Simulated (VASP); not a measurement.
Set up this calculation in VASP 6.6.1, as the native input.

- Task: relaxation of cell and atoms
- Functional: PBE
- Potentials or basis: VASP PAW PBE potentials, release 64 (Sn_d, S)
- Cutoff: 600 eV
- k mesh: 10 × 10 × 10
- Occupations: gaussian, width 0.1 eV
- Spin: no spin polarisation
- Dipole correction: no
- Further INCAR settings: ALGO = Normal; EDIFF = 1e-07; IBRION = 2; EDIFFG = -0.01; NSW = 100; ISIF = 3

The structure of SnS4 lies in POSCAR:

```
SnS4
1.0
   -3.0728058303      3.0728058303      3.0728058303
    3.0728058303     -3.0728058303      3.0728058303
    3.0728058303      3.0728058303     -3.0728058303
Sn S
1 4
Direct
    0.0000000000      0.0000000000      0.0000000000
    0.5000000000      0.5000000000      0.5000000000
    0.5000000000      0.0000000000      0.0000000000
    0.0000000000      0.0000000000      0.5000000000
    0.0000000000      0.5000000000      0.0000000000
```

The cell was generated, and may not be a known phase.

One way to write it, as run:

INCAR

```
SYSTEM = SnS4
ALGO = Normal ; EDIFF = 1E-7
EDIFFG = -0.01 ; ENCUT = 600
GGA = PE ; IBRION = 2
ISIF = 3 ; ISMEAR = 0
LASPH = .TRUE. ; LCHARG = .FALSE.
LREAL = .FALSE. ; LWAVE = .FALSE.
NELM = 60 ; NSW = 100
PREC = Accurate ; SIGMA = 0.1
```

KPOINTS

```
k-points
0
G
  10 10 10
  0 0 0
```

Potentials or basis: VASP PAW PBE potentials, release 64 (Sn_d, S).

Command:

```bash
$ cat potpaw_PBE.64/Sn_d/POTCAR potpaw_PBE.64/S/POTCAR > POTCAR
$ mpirun -np 1 vasp_std > vasp.out
```

It gave:

* Pressure after relaxing: 0.0 GPa
* Band gap on the k mesh: zero (bands 19 and 20 overlap by 2.16 eV)

Caveat: the relaxation stopped at its first step, so nothing moved; spin-orbit coupling is left out, which moves the levels of the heavy elements.

It took 120 s on 1 thread of Intel Xeon 8481C (shared host), peak memory 0.38 GiB.
